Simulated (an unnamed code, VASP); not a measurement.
# Mg5Te2: VASP beside the unnamed code

```
CELL_PARAMETERS angstrom
6.00215 0.00000 0.00000
-3.00107 5.19801 0.00000
0.00000 0.00000 5.97304
ATOMIC_POSITIONS crystal
Mg 0.33333 0.66667 0.50000
Mg 0.66667 0.33333 0.50000
Mg 0.50000 0.00000 0.00000
Mg 0.00000 0.50000 0.00000
Mg 0.50000 0.50000 0.00000
Te 0.00000 0.00000 0.50000
Te 0.00000 0.00000 0.00000
```

Alike in both runs: task relaxation of cell and atoms; functional PBE; k mesh 6 × 6 × 6; occupations gaussian, width 0.1 eV; no spin polarisation.

|  | VASP | unnamed code |
| --- | --- | --- |
| version | VASP 6.6.1 | unnamed code |
| potentials or method | VASP PAW PBE potentials, release 64 (Mg, Te) | scalar-relativistic, plane waves, PAW |
| plane-wave cutoff (eV) | 600 | 420 |
| valence electrons in the cell | 22 | 82 |

```csv
,VASP,unnamed code,unnamed code less VASP
"gap on the k mesh at the Fermi level, each at its own relaxed structure (eV)",none,none,-
relaxed volume (Å³/atom),26.47,26.55,+0.074
relaxed length of the cell vector where the two differ most in proportion (Å),6.021,6.027,+0.0067
```

A gap of «none» marks a metal or a gap that the smearing closes. VASP's potentials hold 22 valence electrons a cell and the unnamed code's 82, so a difference there can come from the potentials and not from the codes.

Neither program's run includes spin-orbit coupling.

Run times:

|  | VASP | unnamed code |
| --- | --- | --- |
| wall time | not given | 15 s |
| run on | 1 core | 1 thread |
| processor | Intel Xeon Platinum 8488C (Sapphire Rapids) | AMD EPYC 9R45 (Zen 5) |
| launch command | `mpirun -np 1 vasp_std > vasp.out` | `dft run input.yaml --threads 1 --pin off --max-ram 2560MiB --backend cpu --events-out ev --progress --plain --runs-dir out` |

Each run was timed once on a shared host, so it is rough. The unnamed code's time covers its whole relaxation, of 4 steps. The unnamed code was a development build.
